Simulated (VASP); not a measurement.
Write the native input for VASP 6.6.1 that does the following.

```
Task                   : single point
Functional             : PBE
Potentials or basis    : VASP PAW PBE potentials, release 64 (Hf_pv, B)
Cutoff                 : 500 eV
k mesh                 : 8 × 8 × 8
Occupations            : gaussian, width 0.05 eV
Spin                   : no spin polarisation
Dipole correction      : no
Further INCAR settings : ALGO = Normal; EDIFF = 1e-06; NBANDS = 15
```

The structure of HfB2 lies in POSCAR:

```
HfB2
1.0
    3.1644815100      0.0000000000      0.0000000000
   -1.5822407550      2.7405213774      0.0000000000
    0.0000000000      0.0000000000      3.4263805287
Hf B
1 2
Direct
    0.0000000000      0.0000000000      0.0000000000
    0.3333333333      0.6666666667      0.5000000000
    0.6666666667      0.3333333333      0.5000000000
```

One way to write it, as run:

INCAR

```
SYSTEM = HfB2
ALGO = Normal
EDIFF = 1E-6
ENCUT = 500
GGA = PE
GGA_COMPAT = .False.
ISIF = 2
ISMEAR = 0
LASPH = .True.
LCHARG = .False.
LREAL = .False.
LWAVE = .False.
NBANDS = 15
NELM = 120
PREC = Accurate
SIGMA = 0.05
```

KPOINTS

```
k-points
0
Gamma
  8 8 8
  0 0 0
```

Potentials or basis: VASP PAW PBE potentials, release 64 (Hf_pv, B).

The run is started by

```sh
$ cat potpaw_PBE.64/Hf_pv/POTCAR potpaw_PBE.64/B/POTCAR > POTCAR
$ mpirun -np 1 vasp_std > vasp.out
```

It gave:

The pressure is 0.6 GPa and the band gap on the k mesh is zero (bands 8 and 9 overlap by 0.34 eV).

Caveat: the stress differs along the axes, from -2 to 6 GPa; spin-orbit coupling is left out, which moves the levels of the heavy elements.

Wall time 16 s on 1 thread of Intel(R) Xeon(R) Processor (Emerald Rapids), on a shared host, peak memory 0.16 GiB.
